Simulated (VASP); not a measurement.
# MnO (Manganosite) (Fm-3m) in VASP: a series of runs

MnO (Manganosite) is run at these levels: PBE; tasks: single point.

Everything below comes from runs of VASP 6.6.1. Logs are shortened: lines on timing, memory, paths and dates and some standing lists are left out, and cuts for length are marked.

**1. The cell of the first run**

It takes space group Fm-3m (No. 225, cubic). The conventional cell has a = 4.047 Å, b = 4.047 Å, c = 4.047 Å, α = 90.00°, β = 90.00°, γ = 90.00°. Within 2.7 Å of Mn (site symmetry m-3m) lie 6 O at 2.02 Å. Within 2.7 Å of O (site symmetry m-3m) lie 6 Mn at 2.02 Å.

**2. Single point, PBE (volume scaled by 0.960)**

File INCAR:

```
PREC = Accurate
ENCUT = 520
EDIFF = 1E-6
ISMEAR = 0
SIGMA = 0.05
LREAL = F
LASPH = T
NELM = 100
ALGO = Normal
ISIF = 2
LWAVE = F
LCHARG = F
GGA = PE
NBANDS = 16
```

File KPOINTS:

```
regular mesh
0
Gamma
  14 14 14
```

File POSCAR:

```
MnO
1.0
    0.0000000000      2.0233794126      2.0233794126
    2.0233794126      0.0000000000      2.0233794126
    2.0233794126      2.0233794126      0.0000000000
Mn O
1 1
Direct
    0.0000000000      0.0000000000      0.0000000000
    0.5000000000      0.5000000000      0.5000000000
```

Potentials or basis: VASP PAW PBE potentials, release 64 (Mn_pv, O).

Launch:

```sh
cat potpaw_PBE.64/Mn_pv/POTCAR potpaw_PBE.64/O/POTCAR > POTCAR
mpirun -np 1 vasp_std > vasp.out
```

OUTCAR:

```text
PREC = Accurate
   ENCUT = 520
   EDIFF = 1E-6
   ISMEAR = 0
   LREAL = F
   LASPH = T
   NELM = 100
   ISIF = 2
   GGA = PE

 ion  position               nearest neighbor table
   1  0.000  0.000  0.000-   2 2.02   2 2.02   2 2.02   2 2.02   2 2.02   2 2.02
   2  0.500  0.500  0.500-   1 2.02   1 2.02   1 2.02   1 2.02   1 2.02   1 2.02

  LATTYP: Found a face centered cubic cell.
 ALAT       =     4.0467588252

  Lattice vectors:

 A1 = (   0.0000000000,   2.0233794126,   2.0233794126)
 A2 = (   2.0233794126,   0.0000000000,   2.0233794126)
 A3 = (   2.0233794126,   2.0233794126,   0.0000000000)

Analysis of symmetry for initial positions (statically):
=====================================================================
 Subroutine PRICEL returns:
 Original cell was already a primitive cell.

 Routine SETGRP: Setting up the symmetry group for a
 face centered cubic supercell.

 Subroutine GETGRP returns: Found 48 space group operations
 (whereof 48 operations were pure point group operations)
 out of a pool of 48 trial point group operations.

The static configuration has the point symmetry O_h .

Analysis of symmetry for dynamics (positions and initial velocities):
=====================================================================
 Subroutine PRICEL returns:
 Original cell was already a primitive cell.

 Routine SETGRP: Setting up the symmetry group for a
 face centered cubic supercell.

 Subroutine GETGRP returns: Found 48 space group operations
 (whereof 48 operations were pure point group operations)
 out of a pool of 48 trial point group operations.

The dynamic configuration has the point symmetry O_h .

 Subroutine INISYM returns: Found 48 space group operations
 (whereof 48 operations are pure point group operations),
 and found     1 'primitive' translations

----------------------------------------------------------------------------------------

                                     Primitive cell

  volume of cell :      16.5677

  direct lattice vectors                    reciprocal lattice vectors
     0.000000000  2.023379413  2.023379413    -0.247111341  0.247111341  0.247111341
     2.023379413  0.000000000  2.023379413     0.247111341 -0.247111341  0.247111341
     2.023379413  2.023379413  0.000000000     0.247111341  0.247111341 -0.247111341

  length of vectors
     2.861490607  2.861490607  2.861490607     0.428009398  0.428009398  0.428009398

  position of ions in fractional coordinates (direct lattice)
     0.000000000  0.000000000  0.000000000
     0.500000000  0.500000000  0.500000000

  ion indices of the primitive-cell ions
   primitive index   ion index
                 1           1
                 2           2

----------------------------------------------------------------------------------------

 KPOINTS: regular mesh

Automatic generation of k-mesh.
 Grid dimensions read from file:
 generate k-points for:   14   14   14

 Generating k-lattice:

  Cartesian coordinates                     Fractional coordinates (reciprocal lattice)
    -0.017650810  0.017650810  0.017650810     0.071428571  0.000000000  0.000000000
     0.017650810 -0.017650810  0.017650810     0.000000000  0.071428571  0.000000000
     0.017650810  0.017650810 -0.017650810     0.000000000  0.000000000  0.071428571

  Length of vectors
     0.030572100  0.030572100  0.030572100

  Shift w.r.t. Gamma in fractional coordinates (k-lattice)
     0.000000000  0.000000000  0.000000000

 Subroutine IBZKPT returns following result:
 ===========================================

 Found    104 irreducible k-points:

 Following reciprocal coordinates:
            Coordinates               Weight
  0.000000  0.000000  0.000000      1.000000
  0.071429  0.000000  0.000000      8.000000
  0.142857  0.000000  0.000000      8.000000
  0.214286  0.000000  0.000000      8.000000
  0.285714  0.000000  0.000000      8.000000
  0.357143  0.000000  0.000000      8.000000
[... 16 lines left out ...]
  0.214286  0.142857  0.000000     24.000000
  0.285714  0.142857  0.000000     24.000000
 [... further k-points ...]
   k-points           NKPTS =    104   k-points in BZ     NKDIM =    104   number of bands    NBANDS=     16
   number of dos      NEDOS =    301   number of ions     NIONS =      2
   total plane-waves  NPLWV =  13824
   dimension x,y,z NGX =    24 NGY =   24 NGZ =   24
   dimension x,y,z NGXF=    48 NGYF=   48 NGZF=   48
   ions per type =               1   1
   NGX,Y,Z   is equivalent  to a cutoff of  13.94, 13.94, 13.94 a.u.
   NGXF,Y,Z  is equivalent  to a cutoff of  27.89, 27.89, 27.89 a.u.
 SYSTEM =  unknown system
   PREC   = accura    normal or accurate (medium, high low for compatibility)
   ISTART =      0    job   : 0-new  1-cont  2-samecut
   ICHARG =      2    charge: 1-file 2-atom 10-const
   ISPIN  =      1    spin polarized calculation?
   LNONCOLLINEAR =      F non collinear calculations
   LSORBIT =      F    spin-orbit coupling
   LASPH  =      T    aspherical Exc in radial PAW
   ENCUT  =  520.0 eV  38.22 Ry    6.18 a.u.   5.32  5.32  5.32*2*pi/ulx,y,z
   NELM   =    100;   NELMIN=  2; NELMDL= -5     # of ELM steps
   EDIFF  = 0.1E-05   stopping-criterion for ELM
   LREAL  =      F    real-space projection
   EDIFFG = 0.1E-04   stopping-criterion for IOM
   NSW    =      0    number of steps for IOM
   IBRION =     -1    ionic relax: 0-MD 1-quasi-New 2-CG
   NFREE  =      0    steps in history (QN), initial steepest desc. (CG)
   ISIF   =      2    stress and relaxation
   ISYM   =      2    0-nonsym 1-usesym 2-fastsym
   POTIM  = 0.5000    time-step for ionic-motion
   TEBEG  =    0.0;   TEEND  =   0.0 temperature during run
   PSTRESS=    0.0 pullay stress
   NELECT =      19.0000    total number of electrons
   NUPDOWN=      -1.0000    fix difference up-down
   EMIN   =  10.00;   EMAX   =-10.00  energy-range for DOS
   EFERMI =   0.00;   METHOD = LEGACY
   ISMEAR =     0;   SIGMA  =   0.05  broadening in eV -4-tet -1-fermi 0-gaus
   EFERMI_NEDOS =   21; number of points for ismear=-14 and -15
   IALGO  =     38    algorithm
   IMIX   =      4    mixing-type and parameters
     AMIX     =   0.40;   BMIX     =  1.00
     AMIX_MAG =   1.60;   BMIX_MAG =  1.00
  volume/ion in A,a.u.               =       8.28        55.90
  Fermi-wavevector in a.u.,A,eV,Ry     =   1.713584  3.238204 39.951736  2.936370
  Thomas-Fermi vector in A             =   2.791300
   LORBIT       =      0    0 simple, 1 ext, 2 COOP (PROOUT), +10 PAW based schemes
   GGA     = PE    functional components
   LHFCALC =     F    Hartree Fock is set to
   AEXX    =    0.0000 exact exchange contribution
   IVDW    =     0    specifies the selected vdW correction
   LEPSILON=     F    determine dielectric tensor
   LRPA    =     F    only Hartree local field effects (RPA)
 non-spin polarized calculation
 Gauss-broadening in eV      SIGMA  =   0.05
  energy-cutoff  :      520.00
  volume of cell :       16.57
 maximum number of plane-waves:       459
 NGX is ok and might be reduce to    24
   NGX = 11   NGY = 11   NGZ = 11

 number of electron      18.9999989 magnetization

 Free energy of the ion-electron system (eV)
  ---------------------------------------------------
  ext. energy  EPLUGINS =         0.00000000
  ---------------------------------------------------
  free energy    TOTEN  =       -14.81886061 eV

  energy without entropy =      -14.81216707  energy(sigma->0) =      -14.81551384

 E-fermi :  10.9554     XC(G=0): -13.6780

 val. band max:       10.9541506686   @ k =   0.4286   0.1429   0.0000
 cond. band min:      10.9654250425   @ k =  -0.4286   0.1429   0.0714
 fundamental gap:      0.0112743739
 Fermi energy:        10.9553654185

 k-point     1 :       0.0000    0.0000    0.0000
  band No.  band energies     occupation
      1     -37.3468      2.00000
      2     -37.3468      2.00000
      3     -37.3468      2.00000
      4     -11.7174      2.00000
      5       5.9839      2.00000
      6       5.9839      2.00000
[... 8 lines left out ...]
     15      30.9538      0.00000
     16      30.9538      0.00000

 k-point     2 :       0.0714    0.0000    0.0000
  band No.  band energies     occupation
      1     -37.3583      2.00000
      2     -37.3480      2.00000
      3     -37.3480      2.00000
      4     -11.6461      2.00000
      5       5.5807      2.00000
      6       5.7667      2.00000
[... 8 lines left out ...]
     15      30.8287      0.00000
     16      30.8287      0.00000

 k-point     3 :       0.1429    0.0000    0.0000
  band No.  band energies     occupation
      1     -37.3905      2.00000
      2     -37.3514      2.00000
      3     -37.3514      2.00000
      4     -11.4425      2.00000
      5       4.6352      2.00000
      6       5.2662      2.00000
[... 8 lines left out ...]
     15      30.3235      0.00000
     16      30.3235      0.00000

 k-point     4 :       0.2143    0.0000    0.0000
  band No.  band energies     occupation
      1     -37.4367      2.00000
      2     -37.3563      2.00000
      3     -37.3563      2.00000
      4     -11.1343      2.00000
      5       3.5126      2.00000
      6       4.7002      2.00000
[... 8 lines left out ...]
     15      29.3178      0.00000
     16      29.3178      0.00000
[... 324 lines left out ...]
 k-point    22 :       0.1429    0.1429    0.0000
  band No.  band energies     occupation
      1     -37.3874      2.00000
      2     -37.3615      2.00000
      3     -37.3615      2.00000
      4     -11.3711      2.00000
      5       4.0236      2.00000
      6       5.4853      2.00000
[... 8 lines left out ...]
     15      29.5729      0.00000
     16      29.5729      0.00000

 k-point    23 :       0.2143    0.1429    0.0000
  band No.  band energies     occupation
      1     -37.4169      2.00000
      2     -37.3686      2.00000
      3     -37.3661      2.00000
      4     -11.1656      2.00000
      5       3.3762      2.00000
      6       5.0990      2.00000
[... 8 lines left out ...]
     15      28.6553      0.00000
     16      29.0422      0.00000

 k-point    24 :       0.2857    0.1429    0.0000
  band No.  band energies     occupation
      1     -37.4582      2.00000
      2     -37.3752      2.00000
      3     -37.3715      2.00000
      4     -10.8831      2.00000
      5       2.7122      2.00000
      6       4.4813      2.00000
[... 8 lines left out ...]
     15      27.2657      0.00000
     16      28.3544      0.00000

 [... further k-points ...]
[... 5 lines left out ...]
  --------------------------------------------------------------------------------------
  -------------------------------------------------------------------------------------
  Total        1.2624346      1.2624346      1.2624346      0.0000000     -0.0000000     -0.0000000
  in kB      122.0836469    122.0836469    122.0836469      0.0000000     -0.0000000     -0.0000000
  external PRESSURE =     122.0836469 kB  Pullay stress =       0.0000000 kB

 VOLUME and BASIS-vectors are now :
 -----------------------------------------------------------------------------
  energy-cutoff  :      520.00
  volume of cell :       16.57
      direct lattice vectors                 reciprocal lattice vectors
     0.000000000  2.023379413  2.023379413    -0.247111341  0.247111341  0.247111341
     2.023379413  0.000000000  2.023379413     0.247111341 -0.247111341  0.247111341
     2.023379413  2.023379413  0.000000000     0.247111341  0.247111341 -0.247111341

 POSITION                                       TOTAL-FORCE (eV/Angst)
 -----------------------------------------------------------------------------------
      0.00000      0.00000      0.00000        -0.000000     -0.000000     -0.000000
      2.02338      2.02338      2.02338         0.000000      0.000000      0.000000
 -----------------------------------------------------------------------------------
    total drift:                                0.000000     -0.000000     -0.000000

  FREE ENERGIE OF THE ION-ELECTRON SYSTEM (eV)
  ---------------------------------------------------
  free  energy   TOTEN  =       -14.8188606111 eV

  energy  without entropy=      -14.8121670711  energy(sigma->0) =      -14.81551384
```

It took 25 s on 1 thread of Intel Xeon 8259CL, shared host; peak memory 0.15 GiB.

Results:

| Property | Result |
| --- | --- |
| Free energy | -14.8189 eV |
| Pressure | 12.2 GPa |

Levels at points of the mesh, in eV from the Fermi level:
```csv
k point,band 6,band 7,band 8,band 9,band 10,band 11,band 12,band 13,band 14,band 15
"(0.00, 0.00, 0.00)",-4.97,-4.97,-1.86,-1.86,-1.86,-1.01,-1.01,1.96,15.61,20.00
"(0.50, 0.00, 0.00)",-7.49,-7.49,-0.24,-0.24,0.05,2.59,2.59,5.07,11.29,14.96
"(0.50, 0.50, 0.00)",-6.17,-6.17,-3.76,-0.24,0.30,0.30,0.66,8.61,10.18,13.49
```

Caveat: an odd number of electrons without spin polarisation forces a metal; a magnetic or distorted state may lie lower; the run has no spin polarisation; semilocal functionals often make such compounds metallic where correlation or magnetic order opens a gap, which also shifts bond lengths. Spin polarisation is off, so any magnetic state and its effect on volume and gap are missing.

**3. Single point, PBE (volume scaled by 0.980)**

File INCAR:

```
SYSTEM = MnO
PREC = Accurate
ENCUT = 520
EDIFF = 1E-6
ISMEAR = 0
SIGMA = 0.05
LREAL = .False.
LASPH = .True.
NELM = 100
ALGO = Normal
ISIF = 2
LWAVE = .False.
LCHARG = .False.
GGA = PE
NBANDS = 16
```

File KPOINTS:

```
Automatic mesh
0
Gamma
  14 14 14
  0 0 0
```

File POSCAR:

```
MnO
1.0
    0.0000000000      2.0373341943      2.0373341943
    2.0373341943      0.0000000000      2.0373341943
    2.0373341943      2.0373341943      0.0000000000
Mn O
1 1
Direct
    0.0000000000      0.0000000000      0.0000000000
    0.5000000000      0.5000000000      0.5000000000
```

Potentials or basis: VASP PAW PBE potentials, release 64 (Mn_pv, O).

Launch:

```sh
cat potpaw_PBE.64/Mn_pv/POTCAR potpaw_PBE.64/O/POTCAR > POTCAR
mpirun -np 1 vasp_std > vasp.out
```

Wall time 27 s (1 thread of Intel Xeon 8259CL, shared host); peak memory 0.16 GiB.

Results (log left out):

```yaml
Free_energy: -14.8393 eV
Pressure: 6.2 GPa
```

Levels at points of the mesh, in eV from the Fermi level:
```csv
k point,band 7,band 8,band 9,band 10,band 11,band 12,band 13,band 14
"(0.00, 0.00, 0.00)",-4.88,-1.80,-1.80,-1.80,-0.97,-0.97,1.81,15.56
"(0.50, 0.00, 0.00)",-7.32,-0.23,-0.23,0.05,2.52,2.52,5.01,11.07
"(0.50, 0.50, 0.00)",-6.06,-3.63,-0.23,0.29,0.29,0.61,8.41,10.04
```

Caveat: an odd number of electrons without spin polarisation forces a metal; a magnetic or distorted state may lie lower; the run has no spin polarisation; semilocal functionals often make such compounds metallic where correlation or magnetic order opens a gap, which also shifts bond lengths.

**4. Single point, PBE (volume scaled by 1.020)**

File INCAR:

```
SYSTEM = MnO
  ALGO = Normal
  EDIFF = 1E-7
  ENCUT = 520
  GGA = PE
  ISIF = 2
  ISMEAR = 0
  LASPH = .TRUE.
  LCHARG = .TRUE.
  LELF = .TRUE.
  LREAL = .FALSE.
  LVHAR = .TRUE.
  LWAVE = .FALSE.
  NBANDS = 16
  NELM = 100
  PREC = Accurate
  SIGMA = 0.05
```

File KPOINTS:

```
k-points
0
G
  14 14 14
  0 0 0
```

File POSCAR:

```
MnO
1.0
    0.0000000000      2.0646842256      2.0646842256
    2.0646842256      0.0000000000      2.0646842256
    2.0646842256      2.0646842256      0.0000000000
Mn O
1 1
Direct
    0.0000000000      0.0000000000      0.0000000000
    0.5000000000      0.5000000000      0.5000000000
```

Launch:

```sh
cat potpaw_PBE.64/Mn_pv/POTCAR potpaw_PBE.64/O/POTCAR > POTCAR
mpirun -np 1 vasp_std > vasp.out
```

Run time: 33 s. Hardware: 1 thread of Intel Xeon 8259CL, shared host; peak memory 0.16 GiB.

The run converged. Its results:

| Quantity | Value |
| --- | --- |
| Free energy | -14.8449 eV |
| Pressure | -3.8 GPa |

Levels at points of the mesh, in eV from the Fermi level:
```
           k point  band 8  band 9  band 10  band 11  band 12  band 13
(0.00, 0.00, 0.00)   -1.68   -1.68    -1.68    -0.90    -0.90     1.55
(0.50, 0.00, 0.00)   -0.21   -0.21     0.04     2.38     2.38     4.91
(0.50, 0.50, 0.00)   -3.40   -0.20     0.27     0.27     0.52     8.04
```

Caveat: an odd number of electrons without spin polarisation forces a metal; a magnetic or distorted state may lie lower; the run has no spin polarisation; semilocal functionals often make such compounds metallic where correlation or magnetic order opens a gap, which also shifts bond lengths. Spin polarisation is off, so any magnetic state and its effect on volume and gap are missing.

**5. Single point, PBE (volume scaled by 1.040)**

File INCAR:

```
PREC     = Accurate       # precision mode
ENCUT    = 520            # plane-wave cutoff, eV
EDIFF    = 1E-7           # SCF threshold, eV
ISMEAR   = 0              # smearing method
SIGMA    = 0.05           # smearing width, eV
LREAL    = False          # projectors in reciprocal space
LASPH    = True           # aspherical terms in the spheres
NELM     = 60             # most SCF steps
ALGO     = Normal         # electronic algorithm
ISIF     = 2              # what is computed and relaxed
LWAVE    = False          # write WAVECAR
LCHARG   = False          # write CHGCAR
GGA      = PE             # functional
NBANDS   = 16             # bands
```

File KPOINTS:

```
Automatic mesh
0
Gamma
  14 14 14
```

File POSCAR:

```
MnO
1.0
    0.0000000000      2.0780916417      2.0780916417
    2.0780916417      0.0000000000      2.0780916417
    2.0780916417      2.0780916417      0.0000000000
Mn O
1 1
Direct
    0.0000000000      0.0000000000      0.0000000000
    0.5000000000      0.5000000000      0.5000000000
```

Launch:

```sh
cat potpaw_PBE.64/Mn_pv/POTCAR potpaw_PBE.64/O/POTCAR > POTCAR
mpirun -np 1 vasp_std > vasp.out
```

It took 36 s on 1 thread of Intel Xeon 8259CL, shared host; peak memory 0.16 GiB.

Results (log left out):

```yaml
Free_energy: -14.8326 eV
Pressure: -8.1 GPa
```

Levels at points of the mesh, in eV from the Fermi level:
| k point | band 8 | band 9 | band 10 | band 11 | band 12 | band 13 |
| --- | --- | --- | --- | --- | --- | --- |
| (0.00, 0.00, 0.00) | -1.62 | -1.62 | -1.62 | -0.87 | -0.87 | 1.42 |
| (0.50, 0.00, 0.00) | -0.21 | -0.21 | 0.04 | 2.31 | 2.31 | 4.86 |
| (0.50, 0.50, 0.00) | -3.29 | -0.19 | 0.26 | 0.26 | 0.48 | 7.87 |

Caveat: an odd number of electrons without spin polarisation forces a metal; a magnetic or distorted state may lie lower; the run has no spin polarisation; semilocal functionals often make such compounds metallic where correlation or magnetic order opens a gap, which also shifts bond lengths.

**6. Summary**

| cell | gap on the mesh (eV) | pressure (GPa) |
| --- | --- | --- |
| a = 2.861 Å, angles 60.0°, 2 atoms | none | 12.2 |
| a = 2.881 Å, angles 60.0°, 2 atoms | none | 6.2 |
| a = 2.920 Å, angles 60.0°, 2 atoms | none | -3.8 |
| a = 2.939 Å, angles 60.0°, 2 atoms | none | -8.1 |

Alike in all rows: task single point; level PBE; potentials or basis VASP PAW PBE potentials, release 64 (Mn_pv, O); no spin polarisation; k mesh 14 × 14 × 14; cutoff (eV) 520; smearing gaussian 0.05 eV.

Caveats: an odd number of electrons without spin polarisation forces a metal; a magnetic or distorted state may lie lower; the run has no spin polarisation; semilocal functionals often make such compounds metallic where correlation or magnetic order opens a gap, which also shifts bond lengths.

Absolute energies hang on the potentials; compare differences alone.
